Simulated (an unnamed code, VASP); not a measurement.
**Ag2Au: VASP beside the unnamed code**

```
Ag Au
1.0
     3.23091    0.00000    0.00000
     0.00000    3.23091    0.00000
    -1.61545   -1.61545    4.84636
Ag Au
2 1
Direct
  0.00000 0.00000 0.00000
  0.33333 0.33333 0.66667
  0.66667 0.66667 0.33333
```

Alike in both runs: task relaxation of cell and atoms; functional PBEsol; k mesh 14 × 14 × 14; occupations gaussian, width 0.1 eV; no spin polarisation.

```csv
,VASP,unnamed code
version,VASP 6.6.1,unnamed code
potentials or method,"VASP PAW PBE potentials, release 64 (Ag, Au)","scalar-relativistic, plane waves, PAW"
plane-wave cutoff (eV),500,420
valence electrons in the cell,33,57
```

The unnamed code gave:

| Quantity | Value |
| --- | --- |
| gap on the k mesh at the Fermi level, each at its own relaxed structure (eV) | none |
| relaxed volume (Å³/atom) | 16.88 |
| relaxed length of the cell vector where the two differ most in proportion (Å) | 5.062 |

**Question.** Estimate VASP's values.

**Answer.** gap on the k mesh at the Fermi level, each at its own relaxed structure (eV): none; relaxed volume (Å³/atom): 16.84; relaxed length of the cell vector where the two differ most in proportion (Å): 5.054.

VASP's potentials were made for PBE, not for PBEsol. A gap of «none» marks a metal or a gap that the smearing closes. VASP's potentials hold 33 valence electrons a cell and the unnamed code's 57, so a difference there can come from the potentials and not from the codes.

Spin-orbit coupling is off throughout.

How long it took:

|  | VASP | unnamed code |
| --- | --- | --- |
| wall time | not given | 154 s |
| run on | 1 core | 1 thread |
| processor | virtual AMD Turin | Intel Xeon Platinum 8124M (Skylake/Cascade Lake) |
| launch command | `mpirun -np 1 vasp_std > vasp.out` | `dft run input.yaml --threads 1 --pin off --max-ram 2560MiB --backend cpu --events-out ev --progress --plain --runs-dir out` |

Each time is that of a single run on a shared host, so it is rough. The unnamed code's time covers its whole relaxation, of 10 steps. The unnamed code was a development build. These times show the scale of the cost.
